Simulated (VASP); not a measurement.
Zn4O:

```
Zn O
1.0
     2.90000    0.00000    0.00000
    -1.45000    2.51147    0.00000
     0.00000    0.00000    8.86000
Zn O
4 1
Direct
  0.66667 0.33333 0.87000
  0.33333 0.66667 0.13000
  0.33333 0.66667 0.62000
  0.66667 0.33333 0.38000
  0.00000 0.00000 0.00000
```

- Program: VASP 6.6.1
- Task: relaxation of cell and atoms
- Functional: PBE
- Potentials or basis: VASP PAW PBE potentials, release 64 (Zn, O)
- Cutoff: 600 eV
- k mesh: 6 × 6 × 2
- Occupations: gaussian, width 0.2 eV
- Spin: no spin polarisation

At the start: pressure 12.3 GPa; volume 12.91 Å³/atom.

Task: How do energy, volume and symmetry change on relaxing?

Result: Over 8 steps the energy falls by 137.2 meV/atom and the volume is 13.68 Å³/atom (+6.0 %); space group P-3m1 (No. 164, to 0.1 Å) before and after.

Step by step:
| step | energy change (eV) | largest force (eV/Å) | pressure (GPa) | volume (Å³) |
| --- | --- | --- | --- | --- |
| 1 | 0.0000 | 3.0436 | 12.33 | 64.53 |
| 2 | -0.5080 | 0.1522 | -6.11 | 74.26 |
| 3 | -0.5605 | 0.5467 | -3.01 | 71.67 |
| 4 | -0.6452 | 0.2600 | -1.42 | 69.84 |
| 5 | -0.6692 | 0.3139 | -0.04 | 68.43 |
| 6 | -0.6698 | 0.3359 | 0.36 | 68.14 |
| 7 | -0.6802 | 0.2121 | 0.10 | 68.24 |
| 8 | -0.6859 | 0.0314 | -0.27 | 68.40 |

Final structure:
```
Zn O
1.0
     3.02009    0.00000    0.00000
    -1.51004    2.61547    0.00000
     0.00000    0.00000    8.65976
Zn O
4 1
Direct
  0.66667 0.33333 0.84797
  0.33333 0.66667 0.15203
  0.33333 0.66667 0.61415
  0.66667 0.33333 0.38585
  0.00000 0.00000 0.00000
```

Caveat: the k points lie up to 0.40 Å⁻¹ apart in the final cell, too coarse for converged energies and pressures of a metal.

Run time: the PBE cell relaxation behind this (5 atoms in its input) took 3.2 min of wall time on one MPI rank of AMD EPYC 7R13 (Zen 3). Launch command: `mpirun -np 1 vasp_std > vasp.out`. The host was shared with other jobs, which can slow a run.
